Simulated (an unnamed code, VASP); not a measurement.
One calculation of MnO, two programs

Contents of INCAR:

```
PREC = Accurate
ENCUT = 700
EDIFF = 1E-6
ISMEAR = 0
SIGMA = 0.05
LREAL = F
LASPH = T
NELM = 200
ALGO = Normal
ISIF = 2
LWAVE = F
LCHARG = F
ISPIN = 2
MAGMOM = 5 -5 0 0
LORBIT = 11
LMAXMIX = 4
LDAU = T
LDAUTYPE = 2
LDAUL = 2 -1
LDAUU = 3.9 0
LDAUJ = 0 0
LDAUPRINT = 1
GGA = PE
NBANDS = 33
GGA_COMPAT = F
```

File KPOINTS:

```
regular mesh
0
Gamma
  12 12 6
```

The input POSCAR:

```
MnO
1.0
    0.0000000000      2.2695972285      2.2695972285
    2.2695972285      0.0000000000      2.2695972285
    4.4801717668      4.4801717668      0.0590226902
Mn O
2 2
Direct
    0.0000000000      0.0000000000      0.0000000000
    0.0000000000      0.0000000000      0.5000000000
    0.5000000006      0.5000000006      0.2499999991
    0.4999999994      0.4999999994      0.7500000009
```

Input for the unnamed code:

```yaml
crystal:
  lattice:
    - [0.0, 2.2695972285, 2.2695972285]
    - [2.2695972285, 0.0, 2.2695972285]
    - [4.4801717668, 4.4801717668, 0.0590226902]
  atoms:
    - { symbol: Mn, position: [0.0, 0.0, 0.0], spin: 5.0 }
    - { symbol: O, position: [0.5000000006, 0.5000000006, 0.2499999991] }
    - { symbol: Mn, position: [0.0, 0.0, 0.5], spin: -5.0 }
    - { symbol: O, position: [0.4999999994, 0.4999999994, 0.7500000009] }
basis:
  ecutwfc: 420
  ecutrho_ratio: 4
kpoints:
  mp_grid: { grid: [12, 12, 6] }
hamiltonian:
  xc: pbe
  hubbard: { sites: [{ species: Mn, l: d, u_eff: 3.9 }] }
scf:
  occupations: { method: gaussian, width: 0.05 }
  algorithm: direct_min
output:
  forces: true
  stress: true
  write_density: true
  write_potential: true
  elf: true
  volumetric_format: npy
magnetization:
  spin_polarized: true
```

Alike in both runs: task single point; functional PBE; k mesh 12 × 12 × 6; occupations gaussian, width 0.05 eV; collinear spin; Hubbard terms Mn d U = 3.9 eV.

```csv
,VASP,unnamed code
version,VASP 6.6.1,unnamed code
potentials or method,"VASP PAW PBE potentials, release 64 (Mn_sv, O)","scalar-relativistic, plane waves, PAW"
plane-wave cutoff (eV),700,420
valence electrons in the cell,42,42
```

```csv
,VASP,unnamed code,unnamed code less VASP
gap on the k mesh at the Fermi level (eV),1.57,1.60,+0.022
pressure (GPa),-2.8,0.0,+2.75
net moment per atom (μB),0.00,0.00,0.000
size of the moment on the site where the two differ most (μB),4.46,4.27,-0.189
```

Site moments also hang on the region over which each program counts them. The programs project onto different local orbitals, so the same U acts differently, and such runs can settle in different states.

How long it took:

|  | unnamed code | VASP |
| --- | --- | --- |
| wall time | 22 s | not given |
| run on | 4 threads | 1 core |
| processor | Arm Neoverse V2 | Intel Xeon Platinum 8488C (Sapphire Rapids) |
| launch command | `dft run input.yaml --threads 4 --pin off --max-ram 7168MiB --backend cpu --events-out ev --progress --plain --runs-dir out` | `mpirun -np 1 vasp_std > vasp.out` |

Each run was timed once on a host shared with other jobs, which can slow it. A run may also have computed things that aren't shown. The unnamed code was a development build. These times show the scale of the cost.
